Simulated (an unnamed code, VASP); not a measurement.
## Two plane-wave programs on Si3Sn

```xyz
4
Lattice="4.0215 0.0000 0.0000 0.0000 4.0215 0.0000 0.0000 0.0000 4.0215" Properties=species:S:1:pos:R:3 pbc="T T T"
Si    2.0107    2.0107    0.0000
Si    2.0107    0.0000    2.0107
Si    0.0000    2.0107    2.0107
Sn    0.0000    0.0000    0.0000
```

Change from the starting cell: species swapped into the CuAu3 type (Pm-3m, No. 221).

Alike in both runs: task relaxation of cell and atoms; functional PBE; k mesh 4 × 4 × 4; occupations gaussian, width 0.1 eV; no spin polarisation.

|  | VASP | unnamed code |
| --- | --- | --- |
| version | VASP 6.6.1 | unnamed code |
| potentials or method | VASP PAW PBE potentials, release 64 (Si, Sn_d), cutoff 600 eV | scalar-relativistic, plane waves, PAW |
| valence electrons in the cell | 26 | 26 |

VASP gave:

* gap on the k mesh at the Fermi level, each at its own relaxed structure (eV): none
* relaxed volume (Å³/atom): 19.24
* relaxed length of the cell vector where the two differ most in proportion (Å): 4.253

Task: Which values does the unnamed code return?

Result: gap on the k mesh at the Fermi level, each at its own relaxed structure (eV): none; relaxed volume (Å³/atom): 19.19; relaxed length of the cell vector where the two differ most in proportion (Å): 4.250.

A gap of «none» marks a metal or a gap that the smearing closes.

The k mesh is coarse, so the values compare programs but aren't converged. Noted on VASP's run: the volume moved by over 15 %.

Cost of the runs:

|  | VASP | unnamed code |
| --- | --- | --- |
| wall time | not given | 10 s |
| run on | 1 core | 1 thread |
| processor | Intel Xeon 8259CL | Intel Xeon at 2.5 GHz (Skylake/Cascade Lake) |
| launch command | `mpirun -np 1 vasp_std > vasp.out` | `dft run input.yaml --threads 1 --pin off --max-ram 2560MiB --backend cpu --events-out ev --progress --plain --runs-dir out` |

Each time is that of a single run on a host shared with other jobs, which can slow it. The unnamed code's time covers its whole relaxation, of 4 steps. The unnamed code was a development build. These times show the scale of the cost.
